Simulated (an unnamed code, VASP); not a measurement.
**Two plane-wave programs on Ge**

```
Ge
1.0
     1.38261   -2.63288    0.00000
     1.38261    2.63288    0.00000
     0.00000    0.00000    2.64273
Ge
1
Direct
  0.50000 0.50000 0.00000
```

Change from the starting cell: strain +0.0450 x Voigt [0, 1, 0, 0, 0, 0], atoms carried along.

Alike in both runs: task single point; functional PBEsol; k mesh 24 × 24 × 22; occupations gaussian, width 0.15 eV; no spin polarisation.

|  | VASP | unnamed code |
| --- | --- | --- |
| version | VASP 6.6.1 | unnamed code |
| potentials or method | VASP PAW PBE potentials, release 64 (Ge_d) | scalar-relativistic, plane waves, PAW |
| plane-wave cutoff (eV) | 520 | 420 |
| valence electrons in the cell | 14 | 14 |

The unnamed code gave:

* gap on the k mesh at the Fermi level (eV): none
* pressure (GPa): -2.8
* traceless stress, the component that is largest in VASP (GPa): -2.54

Question: What did VASP give for the same quantities?

Answer: gap on the k mesh at the Fermi level (eV): none; pressure (GPa): -2.9; traceless stress, the component that is largest in VASP (GPa): -2.51.

VASP's potentials were made for PBE, not for PBEsol. A gap of «none» marks a metal or a gap that the smearing closes. With one functional, cell and mesh, what is left measures potentials, basis and numerics.

Time and hardware:

|  | VASP | unnamed code |
| --- | --- | --- |
| wall time | not given | 18 s |
| run on | 1 core | 1 thread |
| processor | Intel Xeon Platinum 8488C (Sapphire Rapids) | Arm Neoverse V2 |
| launch command | `mpirun -np 1 vasp_std > vasp.out` | `dft run input.yaml --threads 1 --pin off --max-ram 2560MiB --backend cpu --events-out ev --progress --plain --runs-dir out` |

Each time is that of a single run on a shared host, so it is rough. A run may also have computed things that aren't shown. The unnamed code was a development build.
